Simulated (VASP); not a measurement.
Wanted: the native input for a VASP 6.6.1 run.

```yaml
Task: single point
Functional: PBE
Potentials_or_basis: VASP PAW PBE potentials, release 64 (S, O, Si)
Cutoff: 600 eV
k_mesh: 3 × 4 × 5
Occupations: methfessel-paxton, width 0.1 eV
Spin: no spin polarisation
Dipole_correction: no
Further_INCAR_settings: ALGO = Normal; EDIFF = 1e-06; NBANDS = 39
```

The structure of SiSO3 lies in POSCAR:

```
SiSO3
1.0
    4.7246120000      0.0000000000      3.8058630000
    0.0000000000      5.0174840000      0.0000000000
   -1.6021800000      0.0000000000      3.8058630000
S O Si
2 6 2
Direct
    0.3381000000      0.7500000000      0.5866000000
    0.6619000000      0.2500000000      0.4134000000
    0.8283000000      0.0297000000      0.3036000000
    0.1717000000      0.5297000000      0.6964000000
    0.1717000000      0.9703000000      0.6964000000
    0.8283000000      0.4703000000      0.3036000000
    0.6221000000      0.2500000000      0.8169000000
    0.3779000000      0.7500000000      0.1831000000
    0.1979000000      0.2500000000      0.1402000000
    0.8021000000      0.7500000000      0.8598000000
```

One way to write it, as run:

INCAR

```
SYSTEM = SiSO3
PREC = Accurate
ENCUT = 600
EDIFF = 1E-6
ISMEAR = 1
SIGMA = 0.1
LREAL = .FALSE.
LASPH = .TRUE.
NELM = 120
ALGO = Normal
ISIF = 2
LWAVE = .FALSE.
LCHARG = .FALSE.
GGA = PE
NBANDS = 39
GGA_COMPAT = .FALSE.
```

KPOINTS

```
regular mesh
0
G
  3 4 5
  0 0 0
```

Potentials or basis: VASP PAW PBE potentials, release 64 (S, O, Si).

Run with:

```sh
$ cat potpaw_PBE.64/S/POTCAR potpaw_PBE.64/O/POTCAR potpaw_PBE.64/Si/POTCAR > POTCAR
$ mpirun -np 1 vasp_std > vasp.out
```

Results of the run:

```yaml
Pressure: 8.6 GPa
Largest_force: 4.151 eV/Å
Band_gap_on_the_k_mesh: 2.81 eV (least direct gap 2.82 eV)
```

Caveat: the stress differs along the axes, from -2 to 20 GPa; forces of over 1 eV/Å act on the atoms, so gaps and moduli don't describe the material at rest.

Wall time 98 s on 1 thread of Intel Xeon 8481C (shared host), peak memory 0.31 GiB.
